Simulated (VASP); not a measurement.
Runs of VASP 6.6.1 on Ga2Mo. The structure is that of space group Fd-3m (No. 227), or close to it. The cells are those of the table. 

| task | cell | k mesh | cutoff (eV) | gap on the mesh (eV) | pressure (GPa) | relaxed volume (Å³/atom) |
| --- | --- | --- | --- | --- | --- | --- |
| relaxation of cell and atoms | relaxed from a = 5.038 Å, angles 60.0°, 6 atoms | 10 × 10 × 10 | 600 | none | 0.0 | 15.08 |
| single point | a = 5.221 Å, angles 60.0°, 6 atoms | 4 × 4 × 4 | 520 | none | (a) | - |
| relaxation of cell and atoms | relaxed from a = 5.221 Å, angles 60.0°, 6 atoms | 4 × 4 × 4 | 600 | none | -0.1 | 15.12 |
| single point | a = 5.036 Å, angles 60.0°, 6 atoms | 10 × 10 × 10 | 520 | none | 0.4 | - |
| single point | a = 5.038 Å, angles 60.0°, 6 atoms | 4 × 4 × 4 | 520 | none | 0.4 | - |

Alike in all rows: level PBE; potentials or basis VASP PAW PBE potentials, release 64 (Ga_d, Mo_sv); no spin polarisation; smearing gaussian 0.1 eV.

Problem. Estimate the missing entries.

Solution. (a) -12.0.

Caveats: some runs use coarse meshes.

A k mesh can miss the band edges, and the runs leave out spin-orbit coupling on Ga, Mo.

A gap of «none» marks levels without a gap at the run's occupations.

Wall times with 6 atoms in the input: PBE single point (3 runs), 33 s to 3 min each; PBE cell relaxation (2 runs), 93 s to 7.1 min each. They ran on one MPI rank of Intel Xeon 6975P-C (Granite Rapids). Launch command: `mpirun -np 1 vasp_std > vasp.out`. The times give a sense of scale, and aren't a controlled comparison. The hosts were shared with other jobs.
